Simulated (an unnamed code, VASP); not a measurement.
**One calculation of Al3Ga2As5, two programs**

```
Al Ga As
1.0
    -2.02811   10.14163    2.86677
     2.02811  -10.14163    2.86677
     2.02811   10.14163   -2.86677
Al Ga As
3 2 5
Direct
  0.00013 0.00013 0.00000
  0.79972 0.99983 0.79988
  0.19995 0.99983 0.20011
  0.60006 0.00006 0.59999
  0.40007 0.00006 0.40001
  0.34848 0.24840 0.10007
  0.75147 0.25147 0.50000
  0.14833 0.24840 0.89993
  0.55065 0.25090 0.29975
  0.95114 0.25090 0.70025
```

Alike in both runs: task single point; functional PBE; k mesh 6 × 6 × 6; occupations gaussian, width 0.1 eV; no spin polarisation.

|  | VASP | unnamed code |
| --- | --- | --- |
| version | VASP 6.6.1 | unnamed code |
| potentials or method | VASP PAW PBE potentials, release 64 (Al, Ga_d, As) | scalar-relativistic, plane waves, PAW |
| plane-wave cutoff (eV) | 500 | 420 |
| valence electrons in the cell | 60 | 110 |

The unnamed code gave:

```
gap on the k mesh at the Fermi level (eV)                     : 1.08
least direct gap on the mesh (eV)                             : 1.08
pressure (GPa)                                                : 0.0
traceless stress, the component that is largest in VASP (GPa) : 0.07
```

Problem. What did VASP give for the same quantities?

Solution. gap on the k mesh at the Fermi level (eV): 1.08; least direct gap on the mesh (eV): 1.08; pressure (GPa): 0.2; traceless stress, the component that is largest in VASP (GPa): 0.07.

With one functional, cell and mesh, what is left measures potentials, basis and numerics. VASP's potentials hold 60 valence electrons a cell and the unnamed code's 110, so a difference there can come from the potentials and not from the codes.

How long it took:

- unnamed code: 28 s of wall time on 4 threads of an Arm Neoverse N1, started by `dft run input.yaml --threads 4 --pin off --max-ram 8192MiB --backend cpu --events-out ev --progress --plain --runs-dir out`.

Each run was timed once on a host shared with other jobs, which can slow it. A run may also have computed things that aren't shown. The unnamed code was a development build.
